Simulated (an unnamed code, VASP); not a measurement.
# Be16C in VASP and in the unnamed code

```
Be C
1.0
    -2.29000   -3.96640    0.00000
     3.43500   -1.98320    0.00000
     0.00000    0.00000    7.17686
Be C
16 1
Direct
  0.74982 0.49742 0.00661
  0.50642 0.33889 0.24350
  0.74976 0.53142 0.49294
  0.52054 0.32470 0.75849
  0.50633 0.99449 0.00650
  0.24985 0.83447 0.24359
  0.51925 0.00944 0.49253
  0.24989 0.84086 0.76802
  0.24985 0.49986 0.00621
  0.99332 0.33894 0.24350
  0.24991 0.49542 0.48020
  0.97887 0.32501 0.75858
  0.99339 0.99441 0.00649
  0.74983 0.83622 0.24414
  0.98020 0.00915 0.49244
  0.74974 0.80227 0.75811
  0.24954 0.17018 0.62524
```

Alike in both runs: functional PBE; k mesh 5 × 6 × 4; occupations gaussian, width 0.05 eV; no spin polarisation.

The unnamed code relaxed the structure, and its values are those at the end. VASP's run is a single point on that final structure, the one shown.

|  | VASP | unnamed code |
| --- | --- | --- |
| version | VASP 6.6.1 | unnamed code |
| potentials or method | VASP PAW PBE potentials, release 64 (Be, C) | scalar-relativistic, plane waves, PAW |
| plane-wave cutoff (eV) | 520 | 420 |
| valence electrons in the cell | 36 | 36 |

The unnamed code gave:

* rms of the force components (eV/Å): 0.009

Problem. Estimate VASP's values.

Solution. rms of the force components (eV/Å): 0.011.

Cost of the runs:

- unnamed code: 70 s of wall time on 2 threads of an Arm Neoverse V1, started by `dft run input.yaml --threads 2 --pin off --max-ram 5120MiB --backend cpu --events-out ev --progress --plain --runs-dir out`.

Each run was timed once on a shared host, so it is rough. The unnamed code's time covers its whole relaxation, of 8 steps. The unnamed code was a development build.
